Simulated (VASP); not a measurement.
# GaAs in VASP: further runs, part 2 of 2

VASP 6.6.1. The steps go on from the part before.

### 3 Single point, PBE+D3(BJ)

This run uses another cell than the first one.

INCAR reads:

```
SYSTEM = GaAs
PREC     = Accurate       ! precision mode
ENCUT    = 400            ! plane-wave cutoff, eV
EDIFF    = 1E-6           ! SCF threshold, eV
ISMEAR   = 0              ! smearing method
SIGMA    = 0.02           ! smearing width, eV
LREAL    = .False.        ! projectors in reciprocal space
LASPH    = .True.         ! aspherical terms in the spheres
NELM     = 120            ! most SCF steps
ALGO     = Normal         ! electronic algorithm
ISIF     = 2              ! what is computed and relaxed
LWAVE    = .False.        ! write WAVECAR
LCHARG   = .False.        ! write CHGCAR
LDIPOL   = .True.       
IDIPOL   = 3            
DIPOL    = 0.5 0.5 0.500
GGA      = PE             ! functional
IVDW     = 12             ! dispersion correction
NBANDS   = 16             ! bands
GGA_COMPAT= .False.      
NELMDL   = -8
```

KPOINTS reads:

```
Automatic mesh
0
Gamma
  9 9 1
  0 0 0
```

POSCAR reads:

```
GaAs
1.0
    4.0960000000      0.0000000000      0.0000000000
   -2.0480000000      3.5472400539      0.0000000000
    0.0000000000      0.0000000000     28.0000000000
Ga As
1 1
Direct
    0.3333333333      0.6666666667      0.5178571429
    0.6666666667      0.3333333333      0.4821428571
```

Potentials or basis: VASP PAW PBE potentials, release 64 (Ga_d, As).

Command:

```
> cat potpaw_PBE.64/Ga_d/POTCAR potpaw_PBE.64/As/POTCAR > POTCAR
> mpirun -np 1 vasp_std > vasp.out
```

Run time: 3.1 min. Hardware: 1 thread of Intel Xeon (Emerald Rapids), shared host; peak memory 0.4 GiB.

The run converged. Its results:

* Free energy: -7.3704 eV
* Largest force: 1.684 eV/Å
* Band gap on the k mesh: 0.54 eV (least direct gap 0.98 eV)
* Dispersion energy per atom: -0.126 eV

Forces in eV/Å, atoms in the order of the input:
```
Ga   0.000  0.000 -1.684
As   0.000  0.000  1.684
```

Levels at points of the mesh, in eV from the valence-band top:
| k point | band 7 | band 8 | band 9 | band 10 | band 11 | band 12 |
| --- | --- | --- | --- | --- | --- | --- |
| (0.00, 0.00, 0.00) | -3.77 | 0.00 | 0.00 | 0.98 | 2.08 | 3.80 |

Caveat: semilocal functionals underestimate gaps, and a narrow one can read as zero.

### 4 Single point, PBE+D3(BJ)

This run uses another cell than the first one.

INCAR reads:

```
PREC     = Accurate       # precision mode
ENCUT    = 400            # plane-wave cutoff, eV
EDIFF    = 1E-6           # SCF threshold, eV
ISMEAR   = 0              # smearing method
SIGMA    = 0.02           # smearing width, eV
LREAL    = False          # projectors in reciprocal space
LASPH    = True           # aspherical terms in the spheres
NELM     = 120            # most SCF steps
ALGO     = Normal         # electronic algorithm
ISIF     = 2              # what is computed and relaxed
LWAVE    = False          # write WAVECAR
LCHARG   = False          # write CHGCAR
LDIPOL   = True         
IDIPOL   = 3            
DIPOL    = 0.5 0.5 0.500
GGA      = PE             # functional
IVDW     = 12             # dispersion correction
NBANDS   = 16             # bands
GGA_COMPAT= False        
NELMDL   = -8
```

KPOINTS reads:

```
Automatic mesh
0
Gamma
  9 9 1
```

POSCAR reads:

```
GaAs
1.0
    3.9020000000      0.0000000000      0.0000000000
   -1.9510000000      3.3792311256      0.0000000000
    0.0000000000      0.0000000000     28.0000000000
Ga As
1 1
Direct
    0.3333333333      0.6666666667      0.5178571429
    0.6666666667      0.3333333333      0.4821428571
```

Command:

```
> cat potpaw_PBE.64/Ga_d/POTCAR potpaw_PBE.64/As/POTCAR > POTCAR
> mpirun -np 1 vasp_std > vasp.out
```

Run time: 3.5 min. Hardware: 1 thread of Intel Xeon 8481C, shared host; peak memory 0.4 GiB.

It converged, with:

```
Free energy                : -7.4407 eV
Largest force              : 1.480 eV/Å
Band gap on the k mesh     : 0.29 eV (least direct gap 0.90 eV)
Dispersion energy per atom : -0.141 eV
```

Forces on the atoms (eV/Å):
```
Ga   0.000  0.000 -1.480
As   0.000  0.000  1.480
```

Levels at points of the mesh, in eV from the valence-band top:
```
           k point  band 7  band 8  band 9  band 10  band 11  band 12
(0.00, 0.00, 0.00)   -4.20    0.00    0.00     0.90     2.22     3.39
```

Caveat: semilocal functionals underestimate gaps, and a narrow one can read as zero.

### 5 Single point, PBE+D3(BJ)

This run uses another cell than the first one.

INCAR reads:

```
ALGO = Normal
DIPOL = 0.5 0.5 0.500
EDIFF = 1E-6
ENCUT = 400
GGA = PE
GGA_COMPAT = F
IDIPOL = 3
ISIF = 2
ISMEAR = 0
IVDW = 12
LASPH = T
LCHARG = F
LDIPOL = T
LREAL = F
LWAVE = F
NBANDS = 16
NELM = 120
NELMDL = -8
PREC = Accurate
SIGMA = 0.02
```

KPOINTS reads:

```
k-points
0
Gamma
  9 9 1
```

POSCAR reads:

```
GaAs
1.0
    4.0310000000      0.0000000000      0.0000000000
   -2.0155000000      3.4909484027      0.0000000000
    0.0000000000      0.0000000000     28.0000000000
Ga As
1 1
Direct
    0.3333333333      0.6666666667      0.5178571429
    0.6666666667      0.3333333333      0.4821428571
```

Command:

```
> cat potpaw_PBE.64/Ga_d/POTCAR potpaw_PBE.64/As/POTCAR > POTCAR
> mpirun -np 1 vasp_std > vasp.out
```

It took 3.2 min on 1 thread of Intel Xeon 8481C, shared host; peak memory 0.4 GiB.

The run converged. Its results:

| Item | Value |
| --- | --- |
| Free energy | -7.4178 eV |
| Largest force | 1.640 eV/Å |
| Band gap on the k mesh | 0.47 eV (least direct gap 1.01 eV) |
| Dispersion energy per atom | -0.131 eV |

Forces on the atoms (eV/Å):
```
Ga   0.000  0.000 -1.640
As   0.000  0.000  1.640
```

Levels at points of the mesh, in eV from the valence-band top:
```csv
k point,band 5,band 6,band 7,band 8,band 9,band 10,band 11,band 12,band 13,band 14
"(0.00, 0.00, 0.00)",-14.62,-11.20,-3.89,0.00,0.00,1.01,2.08,3.68,4.10,4.60
```

Caveat: semilocal functionals underestimate gaps, and a narrow one can read as zero.

### 6 Single point, PBE+D3(BJ)

This run uses another cell than the first one.

INCAR is that of step 5.

KPOINTS is that of step 5.

POSCAR reads:

```
GaAs
1.0
    4.0960000000      0.0000000000      0.0000000000
   -2.0480000000      3.5472400539      0.0000000000
    0.0000000000      0.0000000000     28.0000000000
Ga As
1 1
Direct
    0.3333333333      0.6666666667      0.5101964286
    0.6666666667      0.3333333333      0.4898035714
```

Potentials or basis: VASP PAW PBE potentials, release 64 (Ga_d, As).

Command:

```
> cat potpaw_PBE.64/Ga_d/POTCAR potpaw_PBE.64/As/POTCAR > POTCAR
> mpirun -np 1 vasp_std > vasp.out
```

OUTCAR:

```text
EDIFF = 1E-6
   ENCUT = 400
   GGA = PE
   ISIF = 2
   ISMEAR = 0
   IVDW = 12
   LASPH = T
   LREAL = F
   NELM = 120
   NELMDL = -8
   PREC = Accurate
 IVDW          = 12

 ion  position               nearest neighbor table
   1  0.333  0.667  0.510-   2 2.43   2 2.43   2 2.43
   2  0.667  0.333  0.490-   1 2.43   1 2.43   1 2.43

  LATTYP: Found a hexagonal cell.
 ALAT       =     4.0960000000
 C/A-ratio  =     6.8359375000

  Lattice vectors:

 A1 = (   4.0960000000,   0.0000000000,   0.0000000000)
[... 407 lines left out ...]

 Edisp (eV)   -0.25512

 E8    (eV) :    -0.1214

  FORCE on cell =-STRESS in cart. coord.  units (eV):
  Direction    XX          YY          ZZ          XY          YZ          ZX
  --------------------------------------------------------------------------------------
  -------------------------------------------------------------------------------------
  Total      -1.06189    -1.06189    -0.07777    -0.00000     0.00000     0.00000
  in kB      -4.18197    -4.18197    -0.30626    -0.00000     0.00000     0.00000
  external pressure =       -2.89 kB  Pullay stress =        0.00 kB

 VOLUME and BASIS-vectors are now :
 -----------------------------------------------------------------------------
  energy-cutoff  :      400.00
  volume of cell :      406.83
      direct lattice vectors                 reciprocal lattice vectors
     4.096000000  0.000000000  0.000000000     0.244140625  0.140954656  0.000000000
    -2.048000000  3.547240054  0.000000000     0.000000000  0.281909311  0.000000000
     0.000000000  0.000000000 28.000000000     0.000000000  0.000000000  0.035714286

 POSITION                                       TOTAL-FORCE (eV/Angst)
 -----------------------------------------------------------------------------------
     -0.00000      2.36483     14.28550         0.000000      0.000000     -0.032802
      2.04800      1.18241     13.71450        -0.000000     -0.000000      0.032802
 -----------------------------------------------------------------------------------
    total drift:                               -0.000000      0.000000      0.000767

  FREE ENERGIE OF THE ION-ELECTRON SYSTEM (eV)
  ---------------------------------------------------
  free  energy   TOTEN  =        -7.7117475240 eV

  energy  without entropy=       -7.7117475240  energy(sigma->0) =       -7.71174752

 vacuum level on the upper side and lower side of the slab         0.586         1.316
```

OSZICAR:

```text
N       E                     dE             d eps       ncg     rms          rms(c)
DAV:   1     0.684530953799E+02    0.68453E+02   -0.61971E+03   480   0.639E+02
DAV:   2    -0.136117555633E+01   -0.69814E+02   -0.66944E+02   480   0.152E+02
DAV:   3    -0.747013829613E+01   -0.61090E+01   -0.60784E+01   480   0.460E+01
[... 16 lines left out ...]
DAV:  20    -0.745657920778E+01   -0.57158E-04   -0.39615E-06   408   0.789E-03    0.127E-03
DAV:  21    -0.745661297649E+01   -0.33769E-04   -0.23406E-06   376   0.538E-03    0.543E-04
DAV:  22    -0.745661758266E+01   -0.46062E-05   -0.68598E-08   360   0.154E-03    0.425E-04
DAV:  23    -0.745662632965E+01   -0.87470E-05   -0.39584E-07   376   0.159E-03    0.157E-04
DAV:  24    -0.745662708950E+01   -0.75985E-06   -0.92665E-09   416   0.617E-04
   1 F= -.77117475E+01 E0= -.77117475E+01  d E =-.125208E-27
```

Wall time 97 s (1 thread of Intel Xeon (Emerald Rapids), shared host); peak memory 0.4 GiB.

What came out:

```yaml
Free_energy: -7.7117 eV
Largest_force: 0.033 eV/Å
Band_gap_on_the_k_mesh: 0.84 eV (least direct gap 1.05 eV)
Dispersion_energy_per_atom: -0.128 eV
```

Forces in eV/Å, atoms in the order of the input:
```
Ga   0.000  0.000 -0.033
As   0.000  0.000  0.033
```

Levels at points of the mesh, in eV from the valence-band top:
```tsv
k point	band 7	band 8	band 9	band 10	band 11	band 12
(0.00, 0.00, 0.00)	-2.43	-0.21	-0.21	0.84	3.42	4.87
```

### 7 The runs side by side

| cell | gap on the mesh (eV) | largest force (eV/Å) |
| --- | --- | --- |
| a = 3.837, b = 3.837, c = 28.000 Å, angles 90.0, 90.0, 120.0°, 2 atoms, atomic positions A | 0.73 | 0.61 |
| a = 4.096, b = 4.096, c = 28.000 Å, angles 90.0, 90.0, 120.0°, 2 atoms, atomic positions B | 0.54 | 1.68 |
| a = 3.902, b = 3.902, c = 28.000 Å, angles 90.0, 90.0, 120.0°, 2 atoms, atomic positions B | 0.29 | 1.48 |
| a = 4.031, b = 4.031, c = 28.000 Å, angles 90.0, 90.0, 120.0°, 2 atoms, atomic positions B | 0.47 | 1.64 |
| a = 4.096, b = 4.096, c = 28.000 Å, angles 90.0, 90.0, 120.0°, 2 atoms, atomic positions C | 0.84 | 0.03 |

Alike in all rows: task single point; level PBE+D3(BJ); potentials or basis VASP PAW PBE potentials, release 64 (Ga_d, As); no spin polarisation; k mesh 9 × 9 × 1; cutoff (eV) 400; smearing gaussian 0.02 eV.

Caveats: semilocal functionals underestimate gaps, and a narrow one can read as zero (at least some runs).

Absolute energies hang on the potentials; compare differences alone.
